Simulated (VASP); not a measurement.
# Mg3B: relaxation of cell and atoms with PBE

Crystal: Mg3B.

```
Mg B
1.0
     2.99629    0.00000    0.00000
     0.00000    2.99629    0.00000
     0.00000    0.00000    9.32492
Mg B
3 1
Cartesian
  1.4981 1.4981 6.9302
  1.4981 1.4981 2.3947
  0.0000 0.0000 0.0000
  1.4981 1.4981 4.6625
```

The cell was generated, and may not be a known phase.

```json
{
  "Program": "VASP 6.6.1",
  "Task": "relaxation of cell and atoms",
  "Functional": "PBE",
  "Potentials or basis": "VASP PAW PBE potentials, release 64 (Mg, B)",
  "Cutoff": "600 eV",
  "k mesh": "16 × 16 × 6",
  "Occupations": "gaussian, width 0.1 eV",
  "Spin": "no spin polarisation",
  "Dipole correction": "no",
  "Further INCAR settings": "ALGO = Fast; EDIFF = 1e-07; IBRION = 2; EDIFFG = -0.01; NSW = 100; ISIF = 3"
}
```

| Item | Value |
| --- | --- |
| Relaxed volume | 20.98 Å³/atom |
| Relaxed cell | a = 3.010 Å, b = 3.010 Å, c = 9.264 Å, α = 90.00°, β = 90.00°, γ = 90.00° |
| Space group after relaxing (to 0.1 Å) | P4/mmm (No. 123) |
| Energy gained by relaxing | 0.6 meV/atom |
| Ionic steps | 6 |
| Pressure after relaxing | 0.0 GPa |
| Band gap on the k mesh | zero (an odd number of electrons rules out a gap without spin polarisation) |

The path:
| step | energy change (eV) | largest force (eV/Å) | pressure (GPa) | volume (Å³) |
| --- | --- | --- | --- | --- |
| 1 | 0.0000 | 0.0822 | 0.01 | 83.72 |
| 2 | -0.0009 | 0.0701 | 0.02 | 83.73 |
| 3 | -0.0023 | 0.0325 | 0.07 | 83.78 |
| 4 | -0.0024 | 0.0194 | 0.09 | 83.79 |
| 5 | -0.0024 | 0.0165 | -0.08 | 84.05 |
| 6 | -0.0025 | 0.0009 | 0.00 | 83.92 |

Final structure:
```
Mg B
1.0
     3.00982    0.00000    0.00000
     0.00000    3.00982    0.00000
     0.00000    0.00000    9.26405
Mg B
3 1
Direct
  0.50000 0.50000 0.74552
  0.50000 0.50000 0.25448
  0.00000 0.00000 0.00000
  0.50000 0.50000 0.50000
```

Levels at points of the mesh, in eV from the Fermi level:
```tsv
k point	band 1	band 2	band 3	band 4	band 5	band 6	band 7	band 8
(0.00, 0.00, 0.00)	-7.62	-6.13	-5.20	-1.44	-0.33	4.15	4.15	5.11
(0.50, 0.00, 0.00)	-5.21	-2.81	-2.44	-1.71	-1.41	-1.07	1.19	3.61
(0.50, 0.50, 0.00)	-3.16	-0.34	-0.34	0.66	1.11	1.11	1.83	2.15
(0.00, 0.00, 0.50)	-7.50	-6.67	-3.95	-3.27	1.74	3.20	4.15	4.15
(0.50, 0.00, 0.50)	-5.20	-2.79	-2.48	-2.34	-0.73	0.03	0.05	1.94
(0.50, 0.50, 0.50)	-3.16	-0.28	-0.28	0.57	0.81	0.81	2.01	2.24
```

Run time: 2.5 min on 1 thread of AMD EPYC 9R45 96-Core Processor (Zen 5), on a shared host, peak memory 0.33 GiB.
